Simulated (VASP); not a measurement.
# SiTe2 (P-3m1) in VASP: a series of runs

Runs on SiTe2. Level: LDA. Tasks: single point.

Program: VASP 6.6.1. These are calculated values, not measurements. Logs are shortened: lines on timing, memory, paths and dates and some standing lists are left out, and cuts for length are marked.

### Step 1. The cell of the first run

The structure is trigonal, space group P-3m1 (No. 164). The conventional cell has a = 3.724 Å, b = 3.724 Å, c = 6.416 Å, α = 90.00°, β = 90.00°, γ = 120.00°. Si (site symmetry -3m) has 6 Te at 2.70 Å and 6 Si at 3.72 Å within 3.8 Å. Te (site symmetry 3m) has 3 Si at 2.70 Å and 12 Te at 3.72 to 3.90 Å within 4.0 Å.

### Step 2. Single point, LDA

File INCAR:

```
SYSTEM = SiTe2
PREC     = Accurate       ! precision mode
ENCUT    = 500            ! plane-wave cutoff, eV
EDIFF    = 1E-6           ! SCF threshold, eV
ISMEAR   = 0              ! smearing method
SIGMA    = 0.01           ! smearing width, eV
LREAL    = .False.        ! projectors in reciprocal space
LASPH    = .True.         ! aspherical terms in the spheres
NELM     = 120            ! most SCF steps
ALGO     = Normal         ! electronic algorithm
ISIF     = 2              ! what is computed and relaxed
LWAVE    = .False.        ! write WAVECAR
LCHARG   = .True.         ! write CHGCAR
LELF     = .True.         ! ELF
LVHAR    = .True.       
NBANDS   = 15             ! bands
GGA_COMPAT= .False.
```

File KPOINTS:

```
Automatic mesh
0
Gamma
  6 6 3
  0 0 0
```

File POSCAR:

```
SiTe2
1.0
    3.7235486277      0.0000000000      0.0000000000
   -1.8617743139      3.2246877038      0.0000000000
    0.0000000000      0.0000000000      6.4155916122
Si Te
1 2
Direct
    0.0000000000      0.0000000000      0.0000000000
    0.3333333333      0.6666666667      0.2536466235
    0.6666666667      0.3333333333      0.7463533765
```

Potentials or basis: VASP PAW LDA potentials, release 64 (Si, Te).

Launch:

```
$ cat potpaw_LDA.64/Si/POTCAR potpaw_LDA.64/Te/POTCAR > POTCAR
$ mpirun -np 1 vasp_std > vasp.out
```

OUTCAR:

```text
SYSTEM = SiTe2
   PREC = Accurate
   ENCUT = 500
   EDIFF = 1E-6
   ISMEAR = 0
   LREAL = .False.
   LASPH = .True.
   NELM = 120
   ISIF = 2

 ion  position               nearest neighbor table
   1  0.000  0.000  0.000-   2 2.70   3 2.70   3 2.70   2 2.70   3 2.70   2 2.70
   2  0.333  0.667  0.254-   1 2.70   1 2.70   1 2.70
   3  0.667  0.333  0.746-   1 2.70   1 2.70   1 2.70

  LATTYP: Found a hexagonal cell.
 ALAT       =     3.7235486277
 C/A-ratio  =     1.7229777972

  Lattice vectors:

 A1 = (   3.7235486277,   0.0000000000,   0.0000000000)
 A2 = (  -1.8617743139,   3.2246877038,   0.0000000000)
 A3 = (   0.0000000000,   0.0000000000,   6.4155916122)

Analysis of symmetry for initial positions (statically):
=====================================================================
 Subroutine PRICEL returns:
 Original cell was already a primitive cell.

 Routine SETGRP: Setting up the symmetry group for a
 hexagonal supercell.

 Subroutine GETGRP returns: Found 12 space group operations
 (whereof 12 operations were pure point group operations)
 out of a pool of 24 trial point group operations.

The static configuration has the point symmetry D_3d.

Analysis of symmetry for dynamics (positions and initial velocities):
=====================================================================
 Subroutine PRICEL returns:
 Original cell was already a primitive cell.

 Routine SETGRP: Setting up the symmetry group for a
 hexagonal supercell.

 Subroutine GETGRP returns: Found 12 space group operations
 (whereof 12 operations were pure point group operations)
 out of a pool of 24 trial point group operations.

The dynamic configuration has the point symmetry D_3d.

 Subroutine INISYM returns: Found 12 space group operations
 (whereof 12 operations are pure point group operations),
 and found     1 'primitive' translations

----------------------------------------------------------------------------------------

                                     Primitive cell

  volume of cell :      77.0338

  direct lattice vectors                    reciprocal lattice vectors
     3.723548628  0.000000000  0.000000000     0.268561015  0.155053774  0.000000000
    -1.861774314  3.224687704  0.000000000     0.000000000  0.310107549  0.000000000
     0.000000000  0.000000000  6.415591612     0.000000000  0.000000000  0.155870270

  length of vectors
     3.723548628  3.723548628  6.415591612     0.310107549  0.310107549  0.155870270

  position of ions in fractional coordinates (direct lattice)
     0.000000000  0.000000000  0.000000000
     0.333333333  0.666666667  0.253646624
     0.666666667  0.333333333  0.746353376

  ion indices of the primitive-cell ions
   primitive index   ion index
                 1           1
                 2           2
                 3           3

----------------------------------------------------------------------------------------

 KPOINTS: Automatic mesh

Automatic generation of k-mesh.
 Grid dimensions read from file:
 generate k-points for:    6    6    3

 Generating k-lattice:

  Cartesian coordinates                     Fractional coordinates (reciprocal lattice)
     0.044760169  0.025842296  0.000000000     0.166666667  0.000000000  0.000000000
     0.000000000  0.051684591  0.000000000     0.000000000  0.166666667  0.000000000
     0.000000000  0.000000000  0.051956757     0.000000000  0.000000000  0.333333333

  Length of vectors
     0.051684591  0.051684591  0.051956757

  Shift w.r.t. Gamma in fractional coordinates (k-lattice)
     0.000000000  0.000000000  0.000000000

 Subroutine IBZKPT returns following result:
 ===========================================

 Found     17 irreducible k-points:

 Following reciprocal coordinates:
            Coordinates               Weight
  0.000000  0.000000  0.000000      1.000000
  0.166667 -0.000000  0.000000      6.000000
  0.333333  0.000000  0.000000      6.000000
  0.500000  0.000000  0.000000      3.000000
  0.166667  0.166667  0.000000      6.000000
  0.333333  0.166667  0.000000     12.000000
[... 9 lines left out ...]
 -0.166667  0.500000  0.333333     12.000000
  0.333333  0.333333  0.333333      4.000000
   k-points           NKPTS =     17   k-points in BZ     NKDIM =     17   number of bands    NBANDS=     15
   number of dos      NEDOS =    301   number of ions     NIONS =      3
   total plane-waves  NPLWV =  37632
   dimension x,y,z NGX =    28 NGY =   28 NGZ =   48
   dimension x,y,z NGXF=    56 NGYF=   56 NGZF=   96
   ions per type =               1   2
   NGX,Y,Z   is equivalent  to a cutoff of  12.50, 12.50, 12.44 a.u.
   NGXF,Y,Z  is equivalent  to a cutoff of  25.00, 25.00, 24.88 a.u.
 SYSTEM =  SiTe2
   PREC   = accura    normal or accurate (medium, high low for compatibility)
   ISTART =      0    job   : 0-new  1-cont  2-samecut
   ICHARG =      2    charge: 1-file 2-atom 10-const
   ISPIN  =      1    spin polarized calculation?
   LNONCOLLINEAR =      F non collinear calculations
   LSORBIT =      F    spin-orbit coupling
   LASPH  =      T    aspherical Exc in radial PAW
   ENCUT  =  500.0 eV  36.75 Ry    6.06 a.u.   6.79  6.79 11.70*2*pi/ulx,y,z
   NELM   =    120;   NELMIN=  2; NELMDL= -5     # of ELM steps
   EDIFF  = 0.1E-05   stopping-criterion for ELM
   LREAL  =      F    real-space projection
   EDIFFG = 0.1E-04   stopping-criterion for IOM
   NSW    =      0    number of steps for IOM
   IBRION =     -1    ionic relax: 0-MD 1-quasi-New 2-CG
   NFREE  =      0    steps in history (QN), initial steepest desc. (CG)
   ISIF   =      2    stress and relaxation
   ISYM   =      2    0-nonsym 1-usesym 2-fastsym
   POTIM  = 0.5000    time-step for ionic-motion
   TEBEG  =    0.0;   TEEND  =   0.0 temperature during run
   PSTRESS=    0.0 pullay stress
   NELECT =      16.0000    total number of electrons
   NUPDOWN=      -1.0000    fix difference up-down
   EMIN   =  10.00;   EMAX   =-10.00  energy-range for DOS
   EFERMI =   0.00;   METHOD = LEGACY
   ISMEAR =     0;   SIGMA  =   0.01  broadening in eV -4-tet -1-fermi 0-gaus
   EFERMI_NEDOS =   21; number of points for ismear=-14 and -15
   IALGO  =     38    algorithm
   IMIX   =      4    mixing-type and parameters
     AMIX     =   0.40;   BMIX     =  1.00
     AMIX_MAG =   1.60;   BMIX_MAG =  1.00
  volume/ion in A,a.u.               =      25.68       173.28
  Fermi-wavevector in a.u.,A,eV,Ry     =   0.969515  1.832117 12.788913  0.939959
  Thomas-Fermi vector in A             =   2.099573
   LORBIT       =      0    0 simple, 1 ext, 2 COOP (PROOUT), +10 PAW based schemes
   GGA     = CA    functional components
   LHFCALC =     F    Hartree Fock is set to
   AEXX    =    0.0000 exact exchange contribution
   IVDW    =     0    specifies the selected vdW correction
   LEPSILON=     F    determine dielectric tensor
   LRPA    =     F    only Hartree local field effects (RPA)
 non-spin polarized calculation
 Gauss-broadening in eV      SIGMA  =   0.01
  energy-cutoff  :      500.00
  volume of cell :       77.03
 maximum number of plane-waves:      1967
 NGX is ok and might be reduce to    28

 number of electron      15.9999998 magnetization

 Free energy of the ion-electron system (eV)
  ---------------------------------------------------
  ext. energy  EPLUGINS =         0.00000000
  ---------------------------------------------------
  free energy    TOTEN  =       -13.51356674 eV

  energy without entropy =      -13.51335778  energy(sigma->0) =      -13.51346226

 E-fermi :   7.1474     XC(G=0):  -9.9576

 val. band max:        7.1474125711   @ k =   0.0000   0.0000   0.3333
 cond. band min:       7.1474126156   @ k =   0.0000   0.0000   0.3333
 fundamental gap:      0.0000000444
 Fermi energy:         7.1474125933

 k-point     1 :       0.0000    0.0000    0.0000
  band No.  band energies     occupation
      1      -6.7942      2.00000
      2      -4.5759      2.00000
      3      -0.1351      2.00000
      4       6.5630      2.00000
      5       6.5630      2.00000
      6       6.6312      2.00000
      7       6.9930      2.00000
      8       6.9930      2.00000
      9       8.1727      0.00000
     10      10.4693      0.00000
     11      10.5386      0.00000
     12      10.5386      0.00000
     13      12.3128      0.00000
     14      13.8236      0.00000
     15      13.8236      0.00000

 k-point     2 :       0.1667   -0.0000    0.0000
  band No.  band energies     occupation
      1      -6.4419      2.00000
      2      -4.3219      2.00000
      3       0.1038      2.00000
      4       3.9030      2.00000
      5       5.3398      2.00000
      6       5.4642      2.00000
      7       6.7859      2.00000
      8       7.3850      0.00000
      9       8.8566      0.00000
     10      10.2891      0.00000
     11      10.7293      0.00000
     12      11.4074      0.00000
     13      12.2651      0.00000
     14      13.2663      0.00000
     15      14.3493      0.00000

 k-point     3 :       0.3333    0.0000    0.0000
  band No.  band energies     occupation
      1      -5.4439      2.00000
      2      -3.7888      2.00000
      3       0.0071      2.00000
      4       2.0352      2.00000
      5       3.2535      2.00000
      6       4.4944      2.00000
      7       5.8752      2.00000
      8       6.9713      2.00000
      9       7.4798      0.00000
     10      10.2014      0.00000
     11      10.9292      0.00000
     12      11.0301      0.00000
     13      12.1717      0.00000
     14      14.8884      0.00000
     15      15.7110      0.00000
[... 217 lines left out ...]
 k-point    16 :      -0.1667    0.5000    0.3333
  band No.  band energies     occupation
      1      -4.4681      2.00000
      2      -3.7338      2.00000
      3      -0.7605      2.00000
      4       1.7697      2.00000
      5       2.8233      2.00000
      6       3.9302      2.00000
      7       4.9047      2.00000
      8       6.2510      2.00000
      9       7.6571      0.00000
     10      10.1936      0.00000
     11      11.2637      0.00000
     12      11.6146      0.00000
     13      12.1693      0.00000
     14      13.6206      0.00000
     15      15.2626      0.00000

 k-point    17 :       0.3333    0.3333    0.3333
  band No.  band energies     occupation
      1      -3.7124      2.00000
      2      -3.7124      2.00000
      3      -1.1919      2.00000
      4       2.1098      2.00000
      5       2.1098      2.00000
      6       2.3740      2.00000
      7       5.7986      2.00000
      8       5.7986      2.00000
      9       7.7451      0.00000
     10      10.6391      0.00000
     11      10.6391      0.00000
     12      11.1261      0.00000
     13      14.3552      0.00000
     14      14.3552      0.00000
     15      14.8562      0.00000

------------------------ aborting loop because EDIFF is reached ----------------------------------------

  FORCE on cell =-STRESS in cart. coord.  units (eV):
  Direction    XX          YY          ZZ          XY          YZ          ZX
  --------------------------------------------------------------------------------------
  -------------------------------------------------------------------------------------
  Total        0.0962030      0.0962030      0.1388801     -0.0000000      0.0000000      0.0000000
  in kB        2.0008660      2.0008660      2.8884779     -0.0000000      0.0000000      0.0000000
  external PRESSURE =       2.2967366 kB  Pullay stress =       0.0000000 kB

 VOLUME and BASIS-vectors are now :
 -----------------------------------------------------------------------------
  energy-cutoff  :      500.00
  volume of cell :       77.03
      direct lattice vectors                 reciprocal lattice vectors
     3.723548628  0.000000000  0.000000000     0.268561015  0.155053774  0.000000000
    -1.861774314  3.224687704  0.000000000     0.000000000  0.310107549  0.000000000
     0.000000000  0.000000000  6.415591612     0.000000000  0.000000000  0.155870270

 POSITION                                       TOTAL-FORCE (eV/Angst)
 -----------------------------------------------------------------------------------
      0.00000      0.00000      0.00000        -0.000000      0.000000      0.000000
     -0.00000      2.14979      1.62729        -0.000000      0.000000      0.041156
      1.86177      1.07490      4.78830         0.000000     -0.000000     -0.041156
 -----------------------------------------------------------------------------------
    total drift:                               -0.000000      0.000000      0.000000

  FREE ENERGIE OF THE ION-ELECTRON SYSTEM (eV)
  ---------------------------------------------------
  free  energy   TOTEN  =       -13.5135667432 eV

  energy  without entropy=      -13.5133577841  energy(sigma->0) =      -13.51346226
```

Run time: 15 s. Hardware: 1 thread of Intel Xeon (Emerald Rapids), shared host; peak memory 0.16 GiB.

Results:

```yaml
Free_energy: -13.5136 eV
Pressure: 0.2 GPa
Largest_force: 0.041 eV/Å
Band_gap_on_the_k_mesh: zero (bands 8 and 9 overlap by 1.01 eV)
```

Forces in eV/Å, atoms in the order of the input:
```
Si   0.000  0.000  0.000
Te   0.000  0.000  0.041
Te   0.000  0.000 -0.041
```

Levels at points of the mesh, in eV from the Fermi level:
| k point | band 4 | band 5 | band 6 | band 7 | band 8 | band 9 | band 10 | band 11 | band 12 | band 13 |
| --- | --- | --- | --- | --- | --- | --- | --- | --- | --- | --- |
| (0.00, 0.00, 0.00) | -0.58 | -0.58 | -0.52 | -0.15 | -0.15 | 1.03 | 3.32 | 3.39 | 3.39 | 5.17 |
| (0.50, 0.00, 0.00) | -5.50 | -3.98 | -3.00 | -2.64 | -0.43 | 0.08 | 2.73 | 3.59 | 3.71 | 5.70 |

Caveat: spin-orbit coupling is left out, which moves the levels of the heavy elements.

### Step 3. Single point, LDA

This run uses another cell than the first one, of 20.01 Å³/atom.

File INCAR:

```
  ALGO = Normal
  EDIFF = 1E-6
  ENCUT = 500
  GGA = CA
  GGA_COMPAT = False
  ISIF = 2
  ISMEAR = 0
  LASPH = True
  LCHARG = False
  LREAL = False
  LWAVE = False
  NBANDS = 15
  NELM = 120
  PREC = Accurate
  SIGMA = 0.01
```

File KPOINTS:

```
k-points
0
Gamma
  6 6 3
```

File POSCAR:

```
SiTe2
1.0
    3.4790938145      0.0000000000      0.0000000000
   -1.7395469072      3.0129836255      0.0000000000
    0.0000000000      0.0000000000      5.7254470507
Si Te
1 2
Direct
    0.0000000000      0.0000000000      0.0000000000
    0.3333333333      0.6666666667      0.2884161268
    0.6666666667      0.3333333333      0.7115838732
```

Potentials or basis: VASP PAW LDA potentials, release 64 (Si, Te).

Launch:

```
$ cat potpaw_LDA.64/Si/POTCAR potpaw_LDA.64/Te/POTCAR > POTCAR
$ mpirun -np 1 vasp_std > vasp.out
```

It took 12 s on 1 thread of Intel Xeon (Emerald Rapids), shared host; peak memory 0.15 GiB.

Results (log left out):

- Free energy: -12.6998 eV
- Pressure: 20.4 GPa
- Largest force: 0.048 eV/Å
- Band gap on the k mesh: zero (bands 8 and 9 overlap by 2.71 eV)

Forces in eV/Å, atoms in the order of the input:
```
Si   0.000  0.000  0.000
Te   0.000  0.000  0.048
Te   0.000  0.000 -0.048
```

Stress tensor (GPa, compression positive):
```
20.39  0.00  0.00
 0.00 20.39  0.00
 0.00  0.00 20.56
```

Levels at points of the mesh, in eV from the Fermi level:
| k point | band 5 | band 6 | band 7 | band 8 | band 9 | band 10 | band 11 | band 12 |
| --- | --- | --- | --- | --- | --- | --- | --- | --- |
| (0.00, 0.00, 0.00) | -0.36 | -0.27 | -0.27 | 0.45 | 2.39 | 4.00 | 4.00 | 4.32 |
| (0.50, 0.00, 0.00) | -5.76 | -4.69 | -3.63 | -0.25 | 0.57 | 2.72 | 2.88 | 2.96 |

Caveat: the k points lie up to 0.37 Å⁻¹ apart, too coarse for converged energies and pressures of a metal; spin-orbit coupling is left out, which moves the levels of the heavy elements.

The gap in the log of VASP goes by the Fermi energy; the results here count the filled bands.